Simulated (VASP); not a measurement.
Crystal: P2C3.

```
CELL_PARAMETERS angstrom
4.10311 0.00000 0.00000
-2.05155 3.55340 0.00000
0.00000 0.00000 5.23251
ATOMIC_POSITIONS crystal
P 0.33333 0.66667 0.19911
P 0.66667 0.33333 0.80089
C 0.33333 0.66667 0.67364
C 0.66667 0.33333 0.32636
C 0.00000 0.00000 0.00000
```

The cell was generated, and may not be a known phase.

| Property | Result |
| --- | --- |
| Program | VASP 6.6.1 |
| Task | relaxation of cell and atoms |
| Functional | PBE |
| Potentials or basis | VASP PAW PBE potentials, release 64 (P, C) |
| Cutoff | 600 eV |
| k mesh | 6 × 6 × 4 |
| Occupations | gaussian, width 0.1 eV |
| Spin | no spin polarisation |

At the start: pressure -26.1 GPa; volume 15.26 Å³/atom.

**Question.** How do energy, volume and symmetry change on relaxing?

**Answer.** Over 37 steps the energy falls by 1609.3 meV/atom and the volume is 9.47 Å³/atom (-37.9 %); space group P-3m1 (No. 164, to 0.1 Å) before and after.

The path:
| step | energy change (eV) | largest force (eV/Å) | pressure (GPa) | volume (Å³) |
| --- | --- | --- | --- | --- |
| 1 | 0.0000 | 1.7435 | -26.14 | 76.29 |
| 2 | -4.0367 | 2.4670 | -14.18 | 51.96 |
| 3 | -4.4534 | 2.1820 | 2.41 | 45.79 |
| 4 | -4.4543 | 2.1435 | 4.78 | 45.20 |
| 5 | -4.9354 | 0.7170 | 10.35 | 44.43 |
| 6 | -4.9522 | 0.6328 | 12.18 | 44.28 |
| 7 | -5.3868 | 0.6239 | -3.41 | 47.87 |
| 8 | -5.4615 | 0.4645 | -9.18 | 49.85 |
| 9 | -5.7620 | 1.0622 | -6.83 | 49.05 |
| 10 | -5.8526 | 1.2172 | -4.77 | 48.49 |
| 11 | -6.0942 | 2.7199 | -0.06 | 47.12 |
| 12 | -4.9608 | 4.0377 | 26.65 | 43.49 |
| 13 | -6.0570 | 3.2753 | 2.09 | 46.68 |
| 14 | -6.2041 | 3.4842 | 2.39 | 46.53 |
| 15 | -6.1227 | 3.2708 | 9.88 | 45.84 |
| 16 | -6.2753 | 3.4101 | 4.71 | 46.30 |
| 17 | -6.4278 | 3.1952 | 3.57 | 46.46 |
| 18 | -6.8265 | 2.6423 | 0.52 | 46.94 |
| 19 | -7.3843 | 1.7327 | -3.59 | 47.90 |
| 20 | -7.8699 | 0.7368 | -6.28 | 49.84 |
| 21 | -7.9302 | 0.5223 | -6.37 | 50.53 |
| 22 | -7.9591 | 0.3263 | -5.79 | 51.34 |
| 23 | -8.0032 | 0.2767 | 0.05 | 49.67 |
| 24 | -8.0034 | 0.2923 | 0.51 | 49.55 |
| 25 | -8.0175 | 0.2113 | 0.10 | 49.33 |
| 26 | -8.0233 | 0.2131 | -0.25 | 49.10 |
| 27 | -8.0313 | 0.1816 | -1.05 | 48.65 |
| 28 | -7.9760 | 0.6370 | -2.03 | 47.69 |
| 29 | -8.0318 | 0.1875 | -1.09 | 48.57 |
| 30 | -8.0320 | 0.1741 | -1.20 | 48.48 |
| 31 | -8.0360 | 0.1464 | 0.46 | 47.78 |
| 32 | -8.0360 | 0.1481 | 0.35 | 47.83 |
| 33 | -8.0399 | 0.1470 | -0.09 | 47.79 |
| 34 | -8.0423 | 0.1805 | -0.77 | 47.73 |
| 35 | -8.0446 | 0.1167 | -0.33 | 47.57 |
| 36 | -8.0463 | 0.0288 | 0.50 | 47.27 |
| 37 | -8.0466 | 0.0121 | 0.04 | 47.34 |

Final structure:
```yaml
crystal:
  lattice:
    - [2.88686, 0.00000, 0.00000]
    - [-1.44343, 2.50010, 0.00000]
    - [0.00000, 0.00000, 6.55962]
  atoms:
    - { symbol: P, position: [0.33333, 0.66667, 0.21492] }
    - { symbol: P, position: [0.66667, 0.33333, 0.78508] }
    - { symbol: C, position: [0.33333, 0.66667, 0.67519] }
    - { symbol: C, position: [0.66667, 0.33333, 0.32481] }
    - { symbol: C, position: [0.00000, 0.00000, 0.00000] }
```

Caveat: the volume moved by over 15 % at a fixed basis, so the end points are rough.

Run time: the PBE cell relaxation behind this (5 atoms in its input) took 13 min of wall time on one MPI rank of Intel Xeon 8259CL. Command: `mpirun -np 1 vasp_std > vasp.out`. The host was shared with other jobs.
